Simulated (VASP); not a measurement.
# C (Cmme) in VASP: notebook

The runs below take C through single point, with PBE.

All numbers are computed with VASP 6.6.1; they aren't measurements. Logs are shortened: lines on timing, memory, paths and dates and some standing lists are left out, and cuts for length are marked.

## (1) The cell of the first run

The structure is orthorhombic, space group Cmme (No. 67). Conventional cell: a = 2.351 Å, b = 4.073 Å, c = 8.707 Å, α = 90.00°, β = 90.00°, γ = 90.00°. C (site symmetry m) has 3 C at 1.36 Å within 1.8 Å.

## (2) Single point, PBE (normal strain along x -0.0467, normal strain along y -0.0467)

The input, INCAR:

```
SYSTEM = C
PREC     = Accurate       ! precision mode
ENCUT    = 520            ! plane-wave cutoff, eV
EDIFF    = 1E-6           ! SCF threshold, eV
ISMEAR   = 0              ! smearing method
SIGMA    = 0.15           ! smearing width, eV
LREAL    = .FALSE.        ! projectors in reciprocal space
LASPH    = .TRUE.         ! aspherical terms in the spheres
NELM     = 60             ! most SCF steps
ALGO     = Fast           ! electronic algorithm
ISIF     = 2              ! what is computed and relaxed
LWAVE    = .FALSE.        ! write WAVECAR
LCHARG   = .FALSE.        ! write CHGCAR
GGA      = PE             ! functional
NBANDS   = 16             ! bands
```

The input, KPOINTS:

```
Automatic mesh
0
G
  18 18 6
  0 0 0
```

The input, POSCAR:

```
C
1.0
    1.1756830526     -2.0362911728      0.0000000000
    1.1756830526      2.0362911728      0.0000000000
    0.0000000000      0.0000000000      8.7070207245
C
4
Direct
    0.0833329406      0.9166670594      0.7503043452
    0.5833329406      0.4166670594      0.2496956548
    0.9166670594      0.0833329406      0.2496956548
    0.4166670594      0.5833329406      0.7503043452
```

Potentials or basis: VASP PAW PBE potentials, release 64 (C).

Launch:

```sh
$ cat potpaw_PBE.64/C/POTCAR > POTCAR
$ mpirun -np 1 vasp_std > vasp.out
```

OUTCAR:

```text
SYSTEM = C
   PREC = Accurate
   ENCUT = 520
   EDIFF = 1E-6
   ISMEAR = 0
   LREAL = .FALSE.
   LASPH = .TRUE.
   NELM = 60
   ISIF = 2
   GGA = PE

 ion  position               nearest neighbor table
   1  0.083  0.917  0.750-   4 1.36   4 1.36   4 1.36
   2  0.583  0.417  0.250-   3 1.36   3 1.36   3 1.36
   3  0.917  0.083  0.250-   2 1.36   2 1.36   2 1.36
   4  0.417  0.583  0.750-   1 1.36   1 1.36   1 1.36

  LATTYP: Found a base centered orthorhombic cell.
 ALAT       =     2.3513661052
 B/A-ratio  =     1.7320069115
 C/A-ratio  =     3.7029625907

  Lattice vectors:

 A1 = (   1.1756830526,  -2.0362911728,   0.0000000000)
 A2 = (   1.1756830526,   2.0362911728,   0.0000000000)
 A3 = (   0.0000000000,   0.0000000000,   8.7070207245)

Analysis of symmetry for initial positions (statically):
=====================================================================
 Subroutine PRICEL returns:
 Original cell was already a primitive cell.

 Routine SETGRP: Setting up the symmetry group for a
 base centered orthorhombic supercell.

 Subroutine GETGRP returns: Found  8 space group operations
 (whereof  4 operations were pure point group operations)
 out of a pool of  8 trial point group operations.

The static configuration has the point symmetry C_2h.
 The point group associated with its full space group is D_2h.

Analysis of symmetry for dynamics (positions and initial velocities):
=====================================================================
 Subroutine PRICEL returns:
 Original cell was already a primitive cell.

 Routine SETGRP: Setting up the symmetry group for a
 base centered orthorhombic supercell.

 Subroutine GETGRP returns: Found  8 space group operations
 (whereof  4 operations were pure point group operations)
 out of a pool of  8 trial point group operations.

The dynamic configuration has the point symmetry C_2h.
 The point group associated with its full space group is D_2h.

 Subroutine INISYM returns: Found  8 space group operations
 (whereof  4 operations are pure point group operations),
 and found     1 'primitive' translations

----------------------------------------------------------------------------------------

                                     Primitive cell

  volume of cell :      41.6898

  direct lattice vectors                    reciprocal lattice vectors
     1.175683053 -2.036291173  0.000000000     0.425284688 -0.245544452  0.000000000
     1.175683053  2.036291173  0.000000000     0.425284688  0.245544452  0.000000000
     0.000000000  0.000000000  8.707020724     0.000000000  0.000000000  0.114849847

  length of vectors
     2.351321412  2.351321412  8.707020724     0.491079569  0.491079569  0.114849847

  position of ions in fractional coordinates (direct lattice)
     0.083332941  0.916667059  0.750304345
     0.583332941  0.416667059  0.249695655
     0.916667059  0.083332941  0.249695655
     0.416667059  0.583332941  0.750304345

  ion indices of the primitive-cell ions
   primitive index   ion index
                 1           1
                 2           2
                 3           3
                 4           4

----------------------------------------------------------------------------------------

 KPOINTS: Automatic mesh

Automatic generation of k-mesh.
 Grid dimensions read from file:
 generate k-points for:   18   18    6

 Generating k-lattice:

  Cartesian coordinates                     Fractional coordinates (reciprocal lattice)
     0.023626927 -0.013641358  0.000000000     0.055555556  0.000000000  0.000000000
     0.023626927  0.013641358  0.000000000     0.000000000  0.055555556  0.000000000
     0.000000000  0.000000000  0.019141641     0.000000000  0.000000000  0.166666667

  Length of vectors
     0.027282198  0.027282198  0.019141641

  Shift w.r.t. Gamma in fractional coordinates (k-lattice)
     0.000000000  0.000000000  0.000000000

 Subroutine IBZKPT returns following result:
 ===========================================

 Found    364 irreducible k-points:

 Following reciprocal coordinates:
            Coordinates               Weight
  0.000000  0.000000  0.000000      1.000000
  0.055556  0.000000  0.000000      4.000000
  0.111111  0.000000  0.000000      4.000000
  0.166667  0.000000  0.000000      4.000000
  0.222222  0.000000  0.000000      4.000000
  0.277778  0.000000  0.000000      4.000000
[... 16 lines left out ...]
 -0.277778  0.055556  0.000000      4.000000
 -0.222222  0.055556  0.000000      4.000000
 [... further k-points ...]
   k-points           NKPTS =    364   k-points in BZ     NKDIM =    364   number of bands    NBANDS=     16
   number of dos      NEDOS =    301   number of ions     NIONS =      4
   total plane-waves  NPLWV =  22680
   dimension x,y,z NGX =    18 NGY =   18 NGZ =   70
   dimension x,y,z NGXF=    36 NGYF=   36 NGZF=  140
   ions per type =               4
   NGX,Y,Z   is equivalent  to a cutoff of  12.73, 12.73, 13.37 a.u.
   NGXF,Y,Z  is equivalent  to a cutoff of  25.45, 25.45, 26.73 a.u.
 SYSTEM =  C
   PREC   = accura    normal or accurate (medium, high low for compatibility)
   ISTART =      0    job   : 0-new  1-cont  2-samecut
   ICHARG =      2    charge: 1-file 2-atom 10-const
   ISPIN  =      1    spin polarized calculation?
   LNONCOLLINEAR =      F non collinear calculations
   LSORBIT =      F    spin-orbit coupling
   LASPH  =      T    aspherical Exc in radial PAW
   ENCUT  =  520.0 eV  38.22 Ry    6.18 a.u.   4.37  4.37 16.19*2*pi/ulx,y,z
   NELM   =     60;   NELMIN=  2; NELMDL= -5     # of ELM steps
   EDIFF  = 0.1E-05   stopping-criterion for ELM
   LREAL  =      F    real-space projection
   EDIFFG = 0.1E-04   stopping-criterion for IOM
   NSW    =      0    number of steps for IOM
   IBRION =     -1    ionic relax: 0-MD 1-quasi-New 2-CG
   NFREE  =      0    steps in history (QN), initial steepest desc. (CG)
   ISIF   =      2    stress and relaxation
   ISYM   =      2    0-nonsym 1-usesym 2-fastsym
   POTIM  = 0.5000    time-step for ionic-motion
   TEBEG  =    0.0;   TEEND  =   0.0 temperature during run
   PSTRESS=    0.0 pullay stress
   NELECT =      16.0000    total number of electrons
   NUPDOWN=      -1.0000    fix difference up-down
   EMIN   =  10.00;   EMAX   =-10.00  energy-range for DOS
   EFERMI =   0.00;   METHOD = LEGACY
   ISMEAR =     0;   SIGMA  =   0.15  broadening in eV -4-tet -1-fermi 0-gaus
   EFERMI_NEDOS =   21; number of points for ismear=-14 and -15
   IALGO  =     68    algorithm
   IMIX   =      4    mixing-type and parameters
     AMIX     =   0.40;   BMIX     =  1.00
     AMIX_MAG =   1.60;   BMIX_MAG =  1.00
  volume/ion in A,a.u.               =      10.42        70.33
  Fermi-wavevector in a.u.,A,eV,Ry     =   1.189702  2.248211 19.257567  1.415391
  Thomas-Fermi vector in A             =   2.325804
   LORBIT       =      0    0 simple, 1 ext, 2 COOP (PROOUT), +10 PAW based schemes
   GGA     = PE    functional components
   LHFCALC =     F    Hartree Fock is set to
   AEXX    =    0.0000 exact exchange contribution
   IVDW    =     0    specifies the selected vdW correction
   LEPSILON=     F    determine dielectric tensor
   LRPA    =     F    only Hartree local field effects (RPA)
 non-spin polarized calculation
 RMM-DIIS sequential band-by-band and
 Gauss-broadening in eV      SIGMA  =   0.15
  energy-cutoff  :      520.00
  volume of cell :       41.69
 maximum number of plane-waves:      1172
 NGX is ok and might be reduce to    18

 number of electron      16.0000003 magnetization

 Free energy of the ion-electron system (eV)
  ---------------------------------------------------
  ext. energy  EPLUGINS =         0.00000000
  ---------------------------------------------------
  free energy    TOTEN  =       -36.21527599 eV

  energy without entropy =      -36.21340976  energy(sigma->0) =      -36.21434288

 E-fermi :   3.4348     XC(G=0):  -8.8174

 val. band max:        3.4342866209   @ k =   0.3333   0.3333   0.5000
 cond. band min:       3.4349497667   @ k =   0.3333   0.3333   0.5000
 fundamental gap:      0.0006631458
 Fermi energy:         3.4348283201

 k-point     1 :       0.0000    0.0000    0.0000
  band No.  band energies     occupation
      1     -17.2736      2.00000
      2     -17.2475      2.00000
      3      -5.3789      2.00000
      4      -5.0001      2.00000
      5       0.4760      2.00000
      6       0.4765      2.00000
[... 8 lines left out ...]
     15      12.7601      0.00000
     16      16.7015      0.00000

 k-point     2 :       0.0556    0.0000    0.0000
  band No.  band energies     occupation
      1     -17.1943      2.00000
      2     -17.1685      2.00000
      3      -5.2806      2.00000
      4      -4.9031      2.00000
      5       0.1603      2.00000
      6       0.1613      2.00000
[... 8 lines left out ...]
     15      13.0866      0.00000
     16      16.3853      0.00000

 k-point     3 :       0.1111    0.0000    0.0000
  band No.  band energies     occupation
      1     -16.9568      2.00000
      2     -16.9317      2.00000
      3      -4.9864      2.00000
      4      -4.6133      2.00000
      5      -0.7109      2.00000
      6      -0.7091      2.00000
[... 8 lines left out ...]
     15      15.4930      0.00000
     16      15.5262      0.00000

 k-point     4 :       0.1667    0.0000    0.0000
  band No.  band energies     occupation
      1     -16.5622      2.00000
      2     -16.5379      2.00000
      3      -4.4995      2.00000
      4      -4.1340      2.00000
      5      -1.9690      2.00000
      6      -1.9660      2.00000
[... 8 lines left out ...]
     15      15.6353      0.00000
     16      15.6357      0.00000
[... 324 lines left out ...]
 k-point    22 :      -0.3333    0.0556    0.0000
  band No.  band energies     occupation
      1     -14.8452      2.00000
      2     -14.8242      2.00000
      3      -5.8019      2.00000
      4      -5.7950      2.00000
      5      -2.6659      2.00000
      6      -2.6644      2.00000
[... 8 lines left out ...]
     15      15.8224      0.00000
     16      19.8580      0.00000

 k-point    23 :      -0.2778    0.0556    0.0000
  band No.  band energies     occupation
      1     -15.6218      2.00000
      2     -15.5992      2.00000
      3      -4.2313      2.00000
      4      -4.2263      2.00000
      5      -3.3511      2.00000
      6      -3.0056      2.00000
[... 8 lines left out ...]
     15      18.1387      0.00000
     16      18.1659      0.00000

 k-point    24 :      -0.2222    0.0556    0.0000
  band No.  band energies     occupation
      1     -16.2477      2.00000
      2     -16.2240      2.00000
      3      -4.1132      2.00000
      4      -3.7540      2.00000
      5      -2.7290      2.00000
      6      -2.7258      2.00000
[... 8 lines left out ...]
     15      16.3511      0.00000
     16      16.3656      0.00000

 [... further k-points ...]
[... 5 lines left out ...]
  --------------------------------------------------------------------------------------
  -------------------------------------------------------------------------------------
  Total       14.7227337     14.7245182     -0.0202980      0.0000000     -0.0000000      0.0000000
  in kB      565.8083199    565.8769010     -0.7800703      0.0000000     -0.0000000      0.0000000
  external PRESSURE =     376.9683836 kB  Pullay stress =       0.0000000 kB

 VOLUME and BASIS-vectors are now :
 -----------------------------------------------------------------------------
  energy-cutoff  :      520.00
  volume of cell :       41.69
      direct lattice vectors                 reciprocal lattice vectors
     1.175683053 -2.036291173  0.000000000     0.425284688 -0.245544452  0.000000000
     1.175683053  2.036291173  0.000000000     0.425284688  0.245544452  0.000000000
     0.000000000  0.000000000  8.707020724     0.000000000  0.000000000  0.114849847

 POSITION                                       TOTAL-FORCE (eV/Angst)
 -----------------------------------------------------------------------------------
      1.17568      1.69691      6.53292         0.000000      0.000452     -0.000038
      1.17568     -0.33938      2.17411         0.000000      0.000452      0.000038
      1.17568     -1.69691      2.17411         0.000000     -0.000452      0.000038
      1.17568      0.33938      6.53292         0.000000     -0.000452     -0.000038
 -----------------------------------------------------------------------------------
    total drift:                               -0.000000     -0.000000      0.000000

  FREE ENERGIE OF THE ION-ELECTRON SYSTEM (eV)
  ---------------------------------------------------
  free  energy   TOTEN  =       -36.2152759934 eV

  energy  without entropy=      -36.2134097607  energy(sigma->0) =      -36.21434288
```

Run time: 5.4 min. Hardware: 1 thread of Oxide Virtual Turin-like, shared host; peak memory 0.25 GiB.

What came out:

```
Free energy            : -36.2153 eV
Pressure               : 37.7 GPa
Band gap on the k mesh : zero (filled and empty bands touch)
```

Stress tensor (GPa, compression positive):
```
56.58  0.00  0.00
 0.00 56.59  0.00
 0.00  0.00 -0.08
```

Levels at points of the mesh, in eV from the Fermi level:
| k point | band 6 | band 7 | band 8 | band 9 | band 10 | band 11 |
| --- | --- | --- | --- | --- | --- | --- |
| (0.00, 0.00, 0.00) | -2.96 | -2.96 | -2.96 | 2.51 | 5.62 | 9.29 |
| (0.50, 0.00, 0.00) | -6.81 | -2.66 | -2.66 | 1.74 | 1.74 | 8.83 |
| (0.50, 0.50, 0.00) | -6.81 | -2.76 | -2.54 | 1.55 | 1.92 | 8.81 |
| (0.00, 0.00, 0.50) | -2.96 | -2.96 | -2.96 | 3.67 | 3.68 | 9.29 |
| (0.50, 0.00, 0.50) | -6.81 | -2.65 | -2.65 | 1.73 | 1.73 | 8.83 |
| (0.50, 0.50, 0.50) | -6.81 | -2.65 | -2.65 | 1.73 | 1.73 | 8.83 |

Caveat: the cell differs from its parent crystal (normal strain along x -0.0467, normal strain along y -0.0467); the stress differs along the axes, from -0 to 57 GPa; this functional lacks dispersion, which binds layers or chains, so the pressure and a relaxed spacing across them are unreliable.

## (3) Single point, PBE (normal strain along x -0.0233, normal strain along y -0.0233)

The input, INCAR:

```
ALGO = Fast
EDIFF = 1E-7
ENCUT = 520
GGA = PE
ISIF = 2
ISMEAR = 0
LASPH = True
LCHARG = False
LREAL = False
LWAVE = False
NBANDS = 16
NELM = 60
PREC = Accurate
SIGMA = 0.15
```

The input, KPOINTS:

```
k-points
0
Gamma
  18 18 6
```

Edit POSCAR of step 2 so:

```diff
@@ -2,4 +2,4 @@
 1.0
-    1.1756830526     -2.0362911728      0.0000000000
-    1.1756830526      2.0362911728      0.0000000000
+    1.2045417365     -2.0862746128      0.0000000000
+    1.2045417365      2.0862746128      0.0000000000
     0.0000000000      0.0000000000      8.7070207245
```

Potentials or basis: VASP PAW PBE potentials, release 64 (C).

Launch:

```sh
$ cat potpaw_PBE.64/C/POTCAR > POTCAR
$ mpirun -np 1 vasp_std > vasp.out
```

Wall time 7.5 min (1 thread of Oxide Virtual Turin-like, shared host); peak memory 0.26 GiB.

Results (log left out):

- Free energy: -36.7390 eV
- Pressure: 17.0 GPa
- Band gap on the k mesh: zero (filled and empty bands touch)

Stress tensor (GPa, compression positive):
```
25.47  0.00  0.00
 0.00 25.47  0.00
 0.00  0.00 -0.07
```

Levels at points of the mesh, in eV from the Fermi level:
```
           k point  band 4  band 5  band 6  band 7  band 8  band 9  band 10  band 11  band 12  band 13
(0.00, 0.00, 0.00)   -7.90   -3.01   -3.01   -3.01   -3.01    2.78     5.90     8.77     8.78     8.78
(0.50, 0.00, 0.00)  -13.69   -6.61   -6.61   -2.50   -2.50    1.71     1.71     8.07     8.07    10.80
(0.50, 0.50, 0.00)  -13.69   -6.62   -6.61   -2.62   -2.38    1.52     1.90     8.05     8.09    10.67
(0.00, 0.00, 0.50)   -8.10   -3.01   -3.01   -3.01   -3.01    3.95     3.96     8.78     8.78     8.78
(0.50, 0.00, 0.50)  -13.69   -6.61   -6.61   -2.50   -2.50    1.70     1.70     8.07     8.07    11.57
(0.50, 0.50, 0.50)  -13.69   -6.61   -6.61   -2.50   -2.50    1.70     1.70     8.07     8.07    11.72
```

Caveat: the cell differs from its parent crystal (normal strain along x -0.0233, normal strain along y -0.0233); the stress differs along the axes, from -0 to 25 GPa; this functional lacks dispersion, which binds layers or chains, so the pressure and a relaxed spacing across them are unreliable.

## (4) Single point, PBE (normal strain along x +0.0233, normal strain along y +0.0233)

The input, INCAR:

```
SYSTEM = C
ALGO = Fast ; EDIFF = 1E-7
ENCUT = 520 ; GGA = PE
ISIF = 2 ; ISMEAR = 0
LASPH = .True. ; LCHARG = .False.
LREAL = .False. ; LWAVE = .False.
NBANDS = 16 ; NELM = 60
PREC = Accurate ; SIGMA = 0.15
```

The input, KPOINTS:

```
k-points
0
Gamma
  18 18 6
  0 0 0
```

Edit POSCAR of step 3 so:

```diff
@@ -2,4 +2,4 @@
 1.0
-    1.2045417365     -2.0862746128      0.0000000000
-    1.2045417365      2.0862746128      0.0000000000
+    1.2620124491     -2.1858142842      0.0000000000
+    1.2620124491      2.1858142842      0.0000000000
     0.0000000000      0.0000000000      8.7070207245
```

Launch:

```sh
$ cat potpaw_PBE.64/C/POTCAR > POTCAR
$ mpirun -np 1 vasp_std > vasp.out
```

Run time: 11 min. Hardware: 1 thread of Oxide Virtual Turin-like, shared host; peak memory 0.27 GiB.

It converged, with:

- Free energy: -36.7737 eV
- Pressure: -12.9 GPa
- Band gap on the k mesh: zero (filled and empty bands touch)

Stress tensor (GPa, compression positive):
```
-19.38   0.00   0.00
  0.00 -19.38   0.00
  0.00   0.00  -0.04
```

Levels at points of the mesh, in eV from the Fermi level:
```csv
k point,band 6,band 7,band 8,band 9,band 10,band 11
"(0.00, 0.00, 0.00)",-3.06,-3.06,-3.06,3.26,6.38,7.86
"(0.50, 0.00, 0.00)",-6.23,-2.23,-2.23,1.65,1.65,6.70
"(0.50, 0.50, 0.00)",-6.22,-2.35,-2.09,1.46,1.83,6.68
"(0.00, 0.00, 0.50)",-3.06,-3.06,-3.06,4.45,4.46,7.86
"(0.50, 0.00, 0.50)",-6.23,-2.23,-2.23,1.64,1.64,6.70
"(0.50, 0.50, 0.50)",-6.23,-2.23,-2.23,1.64,1.64,6.70
```

Caveat: the cell differs from its parent crystal (normal strain along x +0.0233, normal strain along y +0.0233); the stress differs along the axes, from -19 to -0 GPa; this functional lacks dispersion, which binds layers or chains, so the pressure and a relaxed spacing across them are unreliable.

[end of part 1 of 2]
